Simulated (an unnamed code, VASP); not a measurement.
Two plane-wave programs on Ge15W

```xyz
16
Lattice="0.0000 5.6575 5.6575 5.6575 0.0000 5.6575 5.6575 5.6575 0.0000" Properties=species:S:1:pos:R:3 pbc="T T T"
W     0.0000    5.6575    5.6575
Ge    8.4863    8.4863   11.3093
Ge    8.4863   11.3093    8.4863
Ge    5.6633    8.4863    8.4863
Ge   11.3093    8.4863    8.4863
Ge    8.4863    5.6633    8.4863
Ge    8.4863    8.4863    5.6633
Ge    5.6575    5.6575    5.6575
Ge    1.4289    1.4289    1.4289
Ge    4.2286    4.2286    1.4289
Ge    4.2286    1.4289    4.2286
Ge    7.0707    4.2444    4.2444
Ge    1.4289    4.2286    4.2286
Ge    4.2444    7.0707    4.2444
Ge    4.2444    4.2444    7.0707
Ge    7.0707    7.0707    7.0707
```

Alike in both runs: task single point; functional PBEsol; k mesh 3 × 3 × 3; occupations gaussian, width 0.05 eV; collinear spin; Hubbard terms W d U = 2.0 eV.

|  | VASP | unnamed code |
| --- | --- | --- |
| version | VASP 6.6.1 | unnamed code |
| potentials or method | VASP PAW PBE potentials, release 64 (W_sv, Ge_d) | scalar-relativistic, plane waves, PAW |
| plane-wave cutoff (eV) | 520 | 420 |
| valence electrons in the cell | 224 | 224 |

```tsv
	VASP	unnamed code	unnamed code less VASP
gap on the k mesh at the Fermi level (eV)	0.11	0.39	+0.283
least direct gap on the mesh (eV)	0.21	0.40	+0.191
pressure (GPa)	1.4	1.4	+0.02
rms of the force components (eV/Å)	0.012	0.002	-0.0098
net moment per atom (μB)	0.12	0.13	+0.001
size of the moment on the site where the two differ most (μB)	1.48	1.24	-0.240
```

VASP's potentials were made for PBE, not for PBEsol. Site moments also hang on the region over which each program counts them. The programs project onto different local orbitals, so the same U acts differently, and such runs can settle in different states. Atom by atom the forces differ by 0.014 eV/Å (rms over components).

Neither program's run includes spin-orbit coupling.

Time and hardware:

|  | VASP | unnamed code |
| --- | --- | --- |
| wall time | not given | 16 s |
| run on | 1 core | 4 threads |
| processor | virtual AMD Turin | AMD EPYC 7R43 (Zen 3) |
| launch command | `mpirun -np 1 vasp_std > vasp.out` | `dft run input.yaml --threads 4 --pin off --max-ram 8192MiB --backend cpu --events-out ev --progress --plain --runs-dir out` |

Each time is that of a single run on a host shared with other jobs, which can slow it. A time includes anything else that the run computed. The unnamed code was a development build.
